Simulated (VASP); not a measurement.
A run of VASP 6.6.1 is set up as follows.

INCAR

```
SYSTEM = YAlSe3
PREC = Accurate
ENCUT = 500
EDIFF = 1E-7
ISMEAR = 0
SIGMA = 0.1
LREAL = .FALSE.
LASPH = .TRUE.
NELM = 120
ALGO = Normal
ISIF = 3
LWAVE = .FALSE.
LCHARG = .FALSE.
GGA = PE
IBRION = 2
NSW = 90
EDIFFG = -0.04
GGA_COMPAT = .FALSE.
NELMIN = 4
```

File KPOINTS:

```
regular mesh
0
G
  4 4 4
  0 0 0
```

File POSCAR:

```
YAlSe3
1.0
    4.5904483400      0.0000000000      0.0000000000
    0.0000000000      4.5904483400      0.0000000000
    0.0000000000      0.0000000000      6.9861803400
Y Al Se
1 1 3
Direct
    0.5000000000      0.5000000000      0.0000000000
    0.5000000000      0.5000000000      0.5000000000
    0.5000000000      0.5000000000      0.2765232900
    0.5000000000      0.5000000000      0.7234767100
    0.0000000000      0.0000000000      0.5000000000
```

Potentials or basis: VASP PAW PBE potentials, release 64 (Y_sv, Al, Se).

Command:

```bash
$ cat potpaw_PBE.64/Y_sv/POTCAR potpaw_PBE.64/Al/POTCAR potpaw_PBE.64/Se/POTCAR > POTCAR
$ mpirun -np 1 vasp_std > vasp.out
```

(1) Predict the band gap on the k mesh.

(2) What does it give for the relaxed cell?

(3) Estimate the space group after relaxing (to 0.1 Å).

(4) What does it give for the relaxed volume?

Results:

(1) zero (bands 16 and 17 overlap by 0.51 eV).

(2) a = 3.704 Å, b = 3.704 Å, c = 10.119 Å, α = 90.00°, β = 90.00°, γ = 90.00°.

(3) P4/mmm (No. 123).

(4) 27.76 Å³/atom.

Caveat: a cell axis changed by over 15 % at a fixed basis, so the end point is rough.
